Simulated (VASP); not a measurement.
Wanted: the native input for a VASP 6.6.1 run.

| Item | Value |
| --- | --- |
| Task | single point |
| Functional | LDA |
| Potentials or basis | VASP PAW LDA potentials, release 64 (Ti_sv, O) |
| Cutoff | 600 eV |
| k mesh | 8 × 8 × 6 |
| Occupations | gaussian, width 0.02 eV |
| Spin | no spin polarisation |
| Dipole correction | no |
| Further INCAR settings | ALGO = Normal; EDIFF = 1e-06; NBANDS = 33 |

The structure of TiO2 lies in POSCAR:

```
TiO2
1.0
    2.6439642272     -2.6440312991     -0.0195282866
    2.6439642272      2.6440312991     -0.0195282866
   -2.6077395396      0.0000000000      4.7477558007
Ti O
2 4
Direct
    0.1250628099      0.8749371901      0.2500000000
    0.8749371901      0.1250628099      0.7500000000
    0.3329034485      0.0830991061      0.6659086338
    0.6670965515      0.9169008939      0.3340913662
    0.9169008939      0.6670965515      0.8340913662
    0.0830991061      0.3329034485      0.1659086338
```

The input as run:

INCAR

```
PREC = Accurate ; ENCUT = 600
EDIFF = 1E-6 ; ISMEAR = 0
SIGMA = 0.02 ; LREAL = F
LASPH = T ; NELM = 120
ALGO = Normal ; ISIF = 2
LWAVE = F ; LCHARG = T
LELF = T ; LVHAR = T
NBANDS = 33 ; GGA_COMPAT = F
```

KPOINTS

```
Automatic mesh
0
Gamma
  8 8 6
```

Potentials or basis: VASP PAW LDA potentials, release 64 (Ti_sv, O).

The run is started by

```console
$ cat potpaw_LDA.64/Ti_sv/POTCAR potpaw_LDA.64/O/POTCAR > POTCAR
$ mpirun -np 1 vasp_std > vasp.out
```

It gave:

```json
{
 "Pressure": "1.0 GPa",
 "Largest force": "0.034 eV/Å",
 "Band gap on the k mesh": "2.11 eV (least direct gap 2.43 eV)"
}
```

Run time: 6.5 min on 1 thread of Oxide Virtual Turin-like Processor, with other jobs on the host, peak memory 0.31 GiB.
